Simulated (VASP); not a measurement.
Wanted: the native input for a VASP 6.6.1 run.

```yaml
Task: single point
Functional: LDA
Potentials_or_basis: VASP PAW LDA potentials, release 64 (Cd, S)
Cutoff: 500 eV
k_mesh: 6 × 6 × 4
Occupations: gaussian, width 0.01 eV
Spin: no spin polarisation
Dipole_correction: no
Further_INCAR_settings: ALGO = Normal; EDIFF = 1e-06; NBANDS = 26
```

The structure of CdS lies in POSCAR:

```
CdS
1.0
    4.1500000000      0.0000000000      0.0000000000
   -2.0750000000      3.5940050000      0.0000000000
    0.0000000000      0.0000000000      6.7370000000
Cd S
2 2
Direct
    0.3333333333      0.6666666667      0.0000000000
    0.6666666667      0.3333333333      0.5000000000
    0.3333333333      0.6666666667      0.3750000000
    0.6666666667      0.3333333333      0.8750000000
```

One way to write it, as run:

INCAR

```
PREC = Accurate
ENCUT = 500
EDIFF = 1E-6
ISMEAR = 0
SIGMA = 0.01
LREAL = F
LASPH = T
NELM = 120
ALGO = Normal
ISIF = 2
LWAVE = F
LCHARG = T
GGA = CA
LELF = T
LVHAR = T
NBANDS = 26
GGA_COMPAT = F
```

KPOINTS

```
regular mesh
0
Gamma
  6 6 4
```

Potentials or basis: VASP PAW LDA potentials, release 64 (Cd, S).

Command:

```console
$ cat potpaw_LDA.64/Cd/POTCAR potpaw_LDA.64/S/POTCAR > POTCAR
$ mpirun -np 1 vasp_std > vasp.out
```

Results of the run:

* Pressure: -2.6 GPa
* Largest force: 0.063 eV/Å
* Band gap on the k mesh: 0.94 eV

Wall time 41 s on 1 thread of Intel(R) Xeon(R) Processor (Emerald Rapids), on a shared host, peak memory 0.19 GiB.
